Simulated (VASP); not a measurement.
RuW9 (v1.u): single point with PBE

The system is RuW9 (v1.u), a slab with vacuum.

```
W Ru
1.0
     1.83812    2.59949    0.00000
    -3.67624    2.59949    0.00000
     0.00000    0.00000   21.00486
W Ru
9 1
Cartesian
  0.0000 0.0000 6.1077
  -0.9191 2.5995 6.1046
  -2.7572 3.8992 8.2670
  0.0000 3.8992 8.2709
  -3.6762 2.5995 10.4913
  -0.9191 2.5995 10.5445
  -1.8381 1.2997 12.8009
  -3.6762 2.5995 14.8659
  -0.9191 2.5995 14.8701
  -2.7572 3.8992 12.7015
```

| Property | Result |
| --- | --- |
| Program | VASP 6.6.1 |
| Task | single point |
| Functional | PBE |
| Potentials or basis | VASP PAW PBE potentials, release 64 (W_sv, Ru_pv) |
| Cutoff | 520 eV |
| k mesh | 12 × 8 × 1 |
| Occupations | methfessel-paxton, width 0.1 eV |
| Spin | no spin polarisation |

- Largest force: 0.047 eV/Å
- Band gap on the k mesh: zero (band 70 reaches 4.88 eV, above the bottom of band 71 at 3.03 eV)

Forces on the atoms (eV/Å):
```
W    0.000  0.000 -0.032
W    0.000  0.000 -0.032
W    0.000  0.000  0.006
W    0.000  0.000  0.003
W    0.000  0.000  0.011
W    0.000  0.000 -0.002
W    0.000  0.000 -0.016
W    0.000  0.000  0.021
W    0.000  0.000  0.047
Ru   0.000  0.000 -0.006
```

Levels at points of the mesh, in eV from the Fermi level:
```tsv
k point	band 68	band 69	band 70	band 71	band 72	band 73
(0.00, 0.00, 0.00)	-0.19	0.20	0.25	0.40	0.56	0.97
(0.50, 0.00, 0.00)	-1.12	-0.98	-0.82	-0.77	-0.10	0.12
(0.00, 0.50, 0.00)	-0.68	-0.62	-0.60	-0.33	-0.28	-0.05
(0.50, 0.50, 0.00)	0.48	0.60	1.09	1.11	1.15	1.55
```

Run time: 42 min on 1 thread of Intel(R) Xeon(R) 6975P-C (Granite Rapids), on a shared host, peak memory 0.75 GiB.

Caveat: spin-orbit coupling is left out, which moves the levels of the heavy elements.
